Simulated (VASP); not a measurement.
A run of VASP 6.6.1:

INCAR

```
SYSTEM = GaAs
ALGO = Normal
EDIFF = 1E-6
ENCUT = 500
GGA = PE
GGA_COMPAT = .False.
ISIF = 2
ISMEAR = 0
LASPH = .True.
LCHARG = .False.
LREAL = .False.
LWAVE = .False.
NBANDS = 16
NELM = 120
PREC = Accurate
SIGMA = 0.01
```

File KPOINTS:

```
k-points
0
Gamma
  12 12 12
  0 0 0
```

POSCAR

```
GaAs
1.0
    0.0000000000      2.8330831919      2.8330831919
    2.8330831919      0.0000000000      2.8330831919
    2.8330831919      2.8330831919      0.0000000000
Ga As
1 1
Direct
    0.0000000000      0.0000000000      0.0000000000
    0.2500000000      0.2500000000      0.2500000000
```

Potentials or basis: VASP PAW PBE potentials, release 64 (Ga_d, As).

Run with:

```bash
$ cat potpaw_PBE.64/Ga_d/POTCAR potpaw_PBE.64/As/POTCAR > POTCAR
$ mpirun -np 1 vasp_std > vasp.out
```

Hardware: 1 thread of Intel(R) Xeon(R) Platinum 8375C CPU @ 2.90GHz (Ice Lake) (shared host).

Task: How long does it take, and how much memory?

Result: Wall time 35 s on 1 thread of Intel(R) Xeon(R) Platinum 8375C CPU @ 2.90GHz (Ice Lake), on a shared host, peak memory 0.2 GiB. Counts: scf iterations 12, k points 72.
